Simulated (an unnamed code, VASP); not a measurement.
## BH12C3N: VASP beside the unnamed code

```
B H C N
1.0
     4.87599    2.81516    1.98933
    -4.87599    2.81516    1.98933
     0.00000   -5.63031    1.98933
B H C N
1 12 3 1
Direct
  0.91504 0.91504 0.91504
  0.28997 0.53826 0.28997
  0.28997 0.28997 0.53826
  0.53826 0.28997 0.28997
  0.41522 0.84588 0.59830
  0.59830 0.41522 0.84588
  0.84588 0.59830 0.41522
  0.59830 0.84588 0.41522
  0.84588 0.41522 0.59830
  0.41522 0.59830 0.84588
  0.04368 0.04368 0.83583
  0.83583 0.04368 0.04368
  0.04368 0.83583 0.04368
  0.47392 0.72243 0.47392
  0.47392 0.47392 0.72243
  0.72243 0.47392 0.47392
  0.64289 0.64289 0.64289
```

Alike in both runs: functional PBE; k mesh 6 × 6 × 6; occupations gaussian, width 0.02 eV; no spin polarisation.

The unnamed code relaxed the structure, and its values are those at the end. VASP's run is a single point on that final structure, the one shown.

|  | VASP | unnamed code |
| --- | --- | --- |
| version | VASP 6.6.1 | unnamed code |
| potentials or method | VASP PAW PBE potentials, release 64 (B, H, C, N) | scalar-relativistic, plane waves, PAW |
| plane-wave cutoff (eV) | 520 | 420 |
| valence electrons in the cell | 32 | 32 |

The unnamed code gave:

- gap on the k mesh at the Fermi level (eV): 5.80
- least direct gap on the mesh (eV): 5.89
- pressure (GPa): 0.0
- rms of the force components (eV/Å): 0.001

Q: Which values does VASP return?

A: gap on the k mesh at the Fermi level (eV): 5.80; least direct gap on the mesh (eV): 5.89; pressure (GPa): -0.1; rms of the force components (eV/Å): 0.012.

The functional is the same, so the differences come from potentials, cutoffs and numerics.

Time and hardware:

- unnamed code: 53 s of wall time on 4 threads of an Intel Xeon Platinum 8375C (Ice Lake), started by `dft run input.yaml --threads 4 --pin off --max-ram 10240MiB --backend cpu --events-out ev --progress --plain --runs-dir out`.

Each run was timed once on a shared host, so it is rough. The unnamed code's time covers its whole relaxation, of 16 steps. The unnamed code was a development build. These times show the scale of the cost.
